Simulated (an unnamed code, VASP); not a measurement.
One calculation of SnO2, two programs

```
CELL_PARAMETERS angstrom
1.68178 0.97097 4.60857
-1.68178 0.97097 4.60857
0.00000 -1.94195 4.60857
ATOMIC_POSITIONS crystal
Sn 0.50000 0.50000 0.50000
O 0.23717 0.23717 0.23717
O 0.76283 0.76283 0.76283
```

Change from the starting cell: strain +0.040 along x and y, -0.040 along z, atoms carried along.

Alike in both runs: task single point; functional r2SCAN; k mesh 12 × 12 × 12; occupations gaussian, width 0.05 eV; no spin polarisation.

```csv
,VASP,unnamed code
version,VASP 6.6.1,unnamed code
potentials or method,"VASP PAW PBE potentials, release 64 (Sn_d, O)","scalar-relativistic, plane waves, PAW"
plane-wave cutoff (eV),520,500
valence electrons in the cell,26,26
```

|  | VASP | unnamed code | unnamed code less VASP |
| --- | --- | --- | --- |
| gap on the k mesh at the Fermi level (eV) | 1.56 | 1.57 | +0.008 |
| least direct gap on the mesh (eV) | 1.62 | 1.63 | +0.007 |
| pressure (GPa) | -15.1 | -15.8 | -0.71 |
| traceless stress, the component that is largest in VASP (GPa) | 8.09 | 8.60 | +0.511 |
| rms of the force components (eV/Å) | 0.313 | 0.342 | +0.0293 |

VASP's potentials were made for PBE, not for r2SCAN. Atom by atom the forces differ by 0.029 eV/Å (rms over components).

Run times:

|  | VASP | unnamed code |
| --- | --- | --- |
| wall time | not given | 13 s |
| run on | 1 core | 1 thread |
| processor | Intel Xeon 8259CL | Intel Xeon at 2.7 GHz |
| launch command | `mpirun -np 1 vasp_std > vasp.out` | `dft run input.yaml --threads 1 --pin off --max-ram 2560MiB --backend cpu --events-out ev --progress --plain --runs-dir out` |

Each run was timed once on a host shared with other jobs, which can slow it. A run may also have computed things that aren't shown. The unnamed code was a development build. These times show the scale of the cost.
